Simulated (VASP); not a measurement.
# Cr (P6/mmm) in VASP: notebook, part 2 of 2

VASP 6.6.1. Earlier steps stand in the parts before.

**3. Single point, LDA, collinear spin, ferromagnetic start (11.08 Å³/atom)**

This run uses another cell than the first one, of 11.08 Å³/atom.

The input, INCAR:

```
SYSTEM = Cr
PREC = Accurate
ENCUT = 500
EDIFF = 1E-6
ISMEAR = -1
SIGMA = 0.05
LREAL = .False.
LASPH = .True.
NELM = 200
ALGO = Normal
ISIF = 2
LWAVE = .False.
LCHARG = .False.
ISPIN = 2
MAGMOM = 1.5 1.5 1.5
LORBIT = 11
LMAXMIX = 4
GGA = CA
NBANDS = 29
GGA_COMPAT = .False.
```

The input, KPOINTS:

```
regular mesh
0
Gamma
  10 10 16
  0 0 0
```

The input, POSCAR:

```
Cr
1.0
    4.1533729889      0.0000000000      0.0000000000
   -2.0766864944      3.5969265197      0.0000000000
    0.0000000000      0.0000000000      2.2258487003
Cr
3
Direct
    1.0000000000      1.0000000000      0.0000000000
    0.3333333333      0.6666666667      0.5000000000
    0.6666666667      0.3333333333      0.5000000000
```

Potentials or basis: VASP PAW LDA potentials, release 64 (Cr_pv).

The run is started by

```console
$ cat potpaw_LDA.64/Cr_pv/POTCAR > POTCAR
$ mpirun -np 1 vasp_std > vasp.out
```

OUTCAR:

```text
SYSTEM = Cr
   PREC = Accurate
   ENCUT = 500
   EDIFF = 1E-6
   ISMEAR = -1
   LREAL = .False.
   LASPH = .True.
   NELM = 200
   ISIF = 2
   ISPIN = 2
   LORBIT = 11
   GGA = CA

 ion  position               nearest neighbor table
   1  0.000  0.000  0.000-   2 2.64   3 2.64   2 2.64   3 2.64   2 2.64   2 2.64   3 2.64   3 2.64
                             3 2.64   3 2.64   2 2.64   2 2.64
   2  0.333  0.667  0.500-   3 2.40   3 2.40   3 2.40   1 2.64   1 2.64   1 2.64   1 2.64   1 2.64
                             1 2.64
   3  0.667  0.333  0.500-   2 2.40   2 2.40   2 2.40   1 2.64   1 2.64   1 2.64   1 2.64   1 2.64
                             1 2.64

  LATTYP: Found a hexagonal cell.
 ALAT       =     4.1533729889
 C/A-ratio  =     0.5359135108

  Lattice vectors:

 A1 = (   4.1533729889,   0.0000000000,   0.0000000000)
 A2 = (  -2.0766864944,   3.5969265197,   0.0000000000)
 A3 = (   0.0000000000,   0.0000000000,   2.2258487003)

Analysis of symmetry for initial positions (statically):
=====================================================================
 Subroutine PRICEL returns:
 Original cell was already a primitive cell.

[... 1732 lines left out ...]
     28      16.8641      0.00000
     29      17.0728      0.00000

 [... further k-points ...]
[... 5 lines left out ...]
  --------------------------------------------------------------------------------------
  -------------------------------------------------------------------------------------
  Total       -0.0892862     -0.0892862      0.2551878     -0.0000000      0.0000000      0.0000000
  in kB       -4.3019648     -4.3019648     12.2953931     -0.0000000      0.0000000      0.0000000
  external PRESSURE =       1.2304878 kB  Pullay stress =       0.0000000 kB

 VOLUME and BASIS-vectors are now :
 -----------------------------------------------------------------------------
  energy-cutoff  :      500.00
  volume of cell :       33.25
      direct lattice vectors                 reciprocal lattice vectors
     4.153372989  0.000000000  0.000000000     0.240768167  0.139007566  0.000000000
    -2.076686494  3.596926520  0.000000000     0.000000000  0.278015132  0.000000000
     0.000000000  0.000000000  2.225848700     0.000000000  0.000000000  0.449266835

 POSITION                                       TOTAL-FORCE (eV/Angst)
 -----------------------------------------------------------------------------------
      0.00000      0.00000      0.00000        -0.000000      0.000000      0.000000
     -0.00000      2.39795      1.11292         0.000000     -0.000000     -0.000000
      2.07669      1.19898      1.11292        -0.000000      0.000000      0.000000
 -----------------------------------------------------------------------------------
    total drift:                               -0.000000      0.000000      0.000000

  FREE ENERGIE OF THE ION-ELECTRON SYSTEM (eV)
  ---------------------------------------------------
  free  energy   TOTEN  =       -30.8725232551 eV

  energy  without entropy=      -30.8337927654  energy(sigma->0) =      -30.85315801

 total charge

# of ion       s       p       d       tot
------------------------------------------
    1        0.433   6.417   4.309  11.159
    2        0.444   6.394   4.391  11.229
    3        0.444   6.394   4.391  11.229
--------------------------------------------------
tot          1.321  19.205  13.090  33.616

 magnetization (x)

# of ion       s       p       d       tot
------------------------------------------
    1       -0.000  -0.000   0.000  -0.000
    2        0.000   0.000   0.000   0.000
    3        0.000   0.000   0.000   0.000
--------------------------------------------------
tot          0.000   0.000   0.001   0.001
```

stdout:

```text
POSCAR found type information on POSCAR Cr
 POSCAR found :  1 types and       3 ions
 scaLAPACK will be used
 LDA part: xc-table for (Slater(with rela. corr.)+CA(PZ))
 , standard interpolation
 POSCAR, INCAR and KPOINTS ok, starting setup
 FFT: planning ... GRIDC
 FFT: planning ... GRID_SOFT
 FFT: planning ... GRID
 WAVECAR not read
 entering main loop
```

It took 4.4 min on 1 thread of Oxide Virtual Turin-like, shared host; peak memory 0.21 GiB.

Results:

| Property | Result |
| --- | --- |
| Free energy | -30.8725 eV |
| Pressure | 0.1 GPa |
| Band gap on the k mesh | zero (filled and empty bands overlap) |
| Net moment | 0.00 μB per cell |
| Valence electrons inside the program's atomic spheres | Cr 11.16, 11.23 (each value once) |

Stress tensor (GPa, compression positive):
```
-0.43  0.00  0.00
 0.00 -0.43  0.00
 0.00  0.00  1.23
```

Levels at points of the mesh, in eV from the Fermi level:
Spin up:
```csv
k point,band 15,band 16,band 17,band 18,band 19,band 20,band 21,band 22
"(0.00, 0.00, 0.00)",-2.19,-2.19,-2.03,-0.41,-0.41,1.45,1.45,1.51
"(0.50, 0.00, 0.00)",-2.18,-1.99,-1.83,0.61,0.85,1.45,1.60,1.67
"(0.00, 0.00, 0.50)",-1.54,-1.08,-1.08,0.10,0.10,1.64,1.64,2.11
"(0.50, 0.00, 0.50)",-1.50,-1.47,-0.18,-0.12,0.93,1.16,1.61,1.71
```
Spin down:
```csv
k point,band 14,band 15,band 16,band 17,band 18,band 19,band 20,band 21,band 22,band 23
"(0.00, 0.00, 0.00)",-2.27,-2.19,-2.19,-2.03,-0.41,-0.41,1.45,1.45,1.51,1.51
"(0.50, 0.00, 0.00)",-2.64,-2.18,-1.99,-1.83,0.61,0.85,1.45,1.60,1.67,1.89
"(0.00, 0.00, 0.50)",-2.44,-1.54,-1.08,-1.08,0.10,0.10,1.64,1.64,2.11,2.11
"(0.50, 0.00, 0.50)",-2.11,-1.50,-1.47,-0.18,-0.12,0.93,1.16,1.61,1.71,2.78
```

Caveat: the moments typed at the start vanished in this run.

**4. Single point, LDA, collinear spin, ferromagnetic start (12.41 Å³/atom)**

This run uses another cell than the first one, of 12.41 Å³/atom.

The input, INCAR:

```
PREC     = Accurate       # precision mode
ENCUT    = 500            # plane-wave cutoff, eV
EDIFF    = 1E-6           # SCF threshold, eV
ISMEAR   = -1             # smearing method
SIGMA    = 0.05           # smearing width, eV
LREAL    = F              # projectors in reciprocal space
LASPH    = T              # aspherical terms in the spheres
NELM     = 200            # most SCF steps
ALGO     = Normal         # electronic algorithm
ISIF     = 2              # what is computed and relaxed
LWAVE    = F              # write WAVECAR
LCHARG   = T              # write CHGCAR
ISPIN    = 2              # spin polarisation
MAGMOM   = 1.5 1.5 1.5    # initial moments
LORBIT   = 11             # projections on sites
LMAXMIX  = 4              # l up to which the mixer works
GGA      = CA             # functional
LELF     = T              # ELF
LVHAR    = T            
NBANDS   = 29             # bands
GGA_COMPAT= F
```

The input, KPOINTS:

```
Automatic mesh
0
Gamma
  10 10 16
```

The input, POSCAR:

```
Cr
1.0
    4.3132729495      0.0000000000      0.0000000000
   -2.1566364747      3.7354039477      0.0000000000
    0.0000000000      0.0000000000      2.3115412495
Cr
3
Direct
    1.0000000000      1.0000000000      0.0000000000
    0.3333333333      0.6666666667      0.5000000000
    0.6666666667      0.3333333333      0.5000000000
```

The run is started by

```console
$ cat potpaw_LDA.64/Cr_pv/POTCAR > POTCAR
$ mpirun -np 1 vasp_std > vasp.out
```

Wall time 6.2 min (1 thread of Oxide Virtual Turin-like, shared host); peak memory 0.22 GiB.

The run converged. Its results:

| Item | Value |
| --- | --- |
| Free energy | -30.5381 eV |
| Pressure | -24.8 GPa |
| Band gap on the k mesh | zero (filled and empty bands overlap) |
| Net moment | 0.00 μB per cell |
| Valence electrons inside the program's atomic spheres | Cr 10.93, 10.99 (each value once) |

Stress tensor (GPa, compression positive):
```
-24.34   0.00   0.00
  0.00 -24.34   0.00
  0.00   0.00 -25.65
```

Levels at points of the mesh, in eV from the Fermi level:
Spin up:
```csv
k point,band 14,band 15,band 16,band 17,band 18,band 19,band 20,band 21,band 22,band 23
"(0.00, 0.00, 0.00)",-2.02,-1.94,-1.94,-1.76,-0.33,-0.33,1.26,1.26,1.31,1.31
"(0.50, 0.00, 0.00)",-2.29,-1.84,-1.73,-1.53,0.40,0.75,1.23,1.38,1.44,1.63
"(0.00, 0.00, 0.50)",-2.33,-1.50,-0.90,-0.90,0.08,0.08,1.40,1.40,1.81,1.81
"(0.50, 0.00, 0.50)",-1.82,-1.28,-1.22,-0.16,-0.09,0.80,0.91,1.38,1.49,2.38
```
Spin down:
```csv
k point,band 15,band 16,band 17,band 18,band 19,band 20,band 21,band 22
"(0.00, 0.00, 0.00)",-1.94,-1.94,-1.76,-0.33,-0.33,1.26,1.26,1.31
"(0.50, 0.00, 0.00)",-1.84,-1.73,-1.53,0.40,0.75,1.23,1.38,1.44
"(0.00, 0.00, 0.50)",-1.50,-0.90,-0.90,0.08,0.08,1.40,1.40,1.81
"(0.50, 0.00, 0.50)",-1.28,-1.22,-0.16,-0.09,0.80,0.91,1.38,1.49
```

Caveat: the cell stands under tension; the moments typed at the start vanished in this run.
